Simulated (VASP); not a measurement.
Set up this calculation in VASP 6.6.1, as the native input.

| Quantity | Value |
| --- | --- |
| Task | relaxation of cell and atoms |
| Functional | PBE |
| Potentials or basis | VASP PAW PBE potentials, release 64 (Yb, Be) |
| Cutoff | 600 eV |
| k mesh | 6 × 6 × 6 |
| Occupations | gaussian, width 0.1 eV |
| Spin | no spin polarisation |
| Dipole correction | no |
| Further INCAR settings | ALGO = Normal; EDIFF = 1e-06; IBRION = 2; EDIFFG = -0.04; NSW = 90; ISIF = 3 |

The structure of YbBe5 lies in POSCAR:

```
YbBe5
1.0
    0.0000000000      3.1959865900      3.1959865900
    3.1959865900      0.0000000000      3.1959865900
    3.1959865900      3.1959865900      0.0000000000
Yb Be
1 5
Direct
    0.0000000000      0.0000000000      0.0000000000
    0.2500000000      0.2500000000      0.2500000000
    0.1295901500      0.6234699500      0.6234699500
    0.6234699500      0.6234699500      0.6234699500
    0.6234699500      0.6234699500      0.1295901500
    0.6234699500      0.1295901500      0.6234699500
```

These files were run (other wordings do the same):

INCAR

```
  ALGO = Normal
  EDIFF = 1E-6
  EDIFFG = -0.04
  ENCUT = 600
  GGA = PE
  IBRION = 2
  ISIF = 3
  ISMEAR = 0
  LASPH = True
  LCHARG = False
  LREAL = False
  LWAVE = False
  NELM = 80
  NSW = 90
  PREC = Accurate
  SIGMA = 0.1
```

KPOINTS

```
k-points
0
Gamma
  6 6 6
```

Potentials or basis: VASP PAW PBE potentials, release 64 (Yb, Be).

Launch:

```sh
$ cat potpaw_PBE.64/Yb/POTCAR potpaw_PBE.64/Be/POTCAR > POTCAR
$ mpirun -np 1 vasp_std > vasp.out
```

Results of the run:

```yaml
Relaxed_volume: 11.57 Å³/atom
Relaxed_cell: a = 4.614 Å, b = 4.614 Å, c = 4.614 Å, α = 60.00°, β = 60.00°, γ = 60.00°
Space_group_after_relaxing_to_0.05_Å: F-43m (No. 216)
Energy_gained_by_relaxing: 12.3 meV/atom
Ionic_steps: 4
Pressure_after_relaxing: -0.2 GPa
Largest_force_after_relaxing: 0.031 eV/Å
Band_gap_on_the_k_mesh: zero (band 17 reaches 5.03 eV, above the bottom of band 18 at 4.08 eV)
```

Caveat: spin-orbit coupling is left out, which moves the levels of the heavy elements; without U or exact exchange the f levels are misplaced, which can close gaps and shift moments and volumes.

Wall time 6.4 min on 1 thread of Intel(R) Xeon(R) Platinum 8259CL CPU @ 2.50GHz (Skylake/Cascade Lake), with other jobs on the host, peak memory 0.23 GiB.
